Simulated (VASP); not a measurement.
B18N18O (a cell with a defect), 37 atoms in the cell. The cell holds a defect, 37 atoms: a = 7.465 Å, b = 7.465 Å, c = 6.495 Å, α = 90.00°, β = 90.00°, γ = 120.00°. 

* Program: VASP 6.6.1
* Task: single point
* Functional: PBE
* Potentials or basis: VASP PAW PBE potentials, release 64 (B, N, O)
* Cutoff: 520 eV
* k mesh: 1 × 1 × 1
* Occupations: fermi-dirac, width 0.01 eV
* Spin: no spin polarisation
* Dipole correction: no
* Charge: -2
* Further INCAR settings: LREAL = Auto; ALGO = Normal; EDIFF = 1e-06; NBANDS = 99; NELECT = 152.0

Potentials or basis: VASP PAW PBE potentials, release 64 (B, N, O).

Run with:

```sh
$ cat potpaw_PBE.64/B/POTCAR potpaw_PBE.64/N/POTCAR potpaw_PBE.64/O/POTCAR > POTCAR
$ mpirun -np 1 vasp_gam > vasp.out
```

Hardware: 1 thread of Intel Xeon 8481C, with other jobs on the host.

Task: How long does it take, and how much memory?

Result: Wall time 54 s on 1 thread of Intel Xeon 8481C, on a shared host, peak memory 0.36 GiB. Counts: scf iterations 16, k points 1.
